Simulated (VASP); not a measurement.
A run of VASP 6.6.1:

INCAR

```
SYSTEM = S
PREC = Accurate
ENCUT = 500
EDIFF = 1E-6
ISMEAR = -1
SIGMA = 0.02
LREAL = .False.
LASPH = .True.
NELM = 120
ALGO = Normal
ISIF = 2
LWAVE = .False.
LCHARG = .False.
GGA = PS
NBANDS = 20
GGA_COMPAT = .False.
```

The input KPOINTS:

```
regular mesh
0
Gamma
  5 5 8
  0 0 0
```

POSCAR

```
S
1.0
    4.9215909941      0.0000000000      0.0000000000
    0.0000000000      4.9215909941      0.0000000000
    0.0000000000      0.0000000000      2.4628014366
S
4
Direct
    0.8553932943      0.8553932943      0.5000000000
    0.1446067057      0.1446067057      0.5000000000
    0.3553932943      0.6446067057      0.0000000000
    0.6446067057      0.3553932943      0.0000000000
```

Potentials or basis: VASP PAW PBE potentials, release 64 (S).

Run with:

```bash
$ cat potpaw_PBE.64/S/POTCAR > POTCAR
$ mpirun -np 1 vasp_std > vasp.out
```

Hardware: 1 thread of Intel Xeon 8481C, with other jobs on the host.

**Question.** How long does it take, and how much memory?

**Answer.** Run time: 9.7 s on 1 thread of Intel Xeon 8481C (shared host), peak memory 0.16 GiB. Counts: scf iterations 11, k points 30.
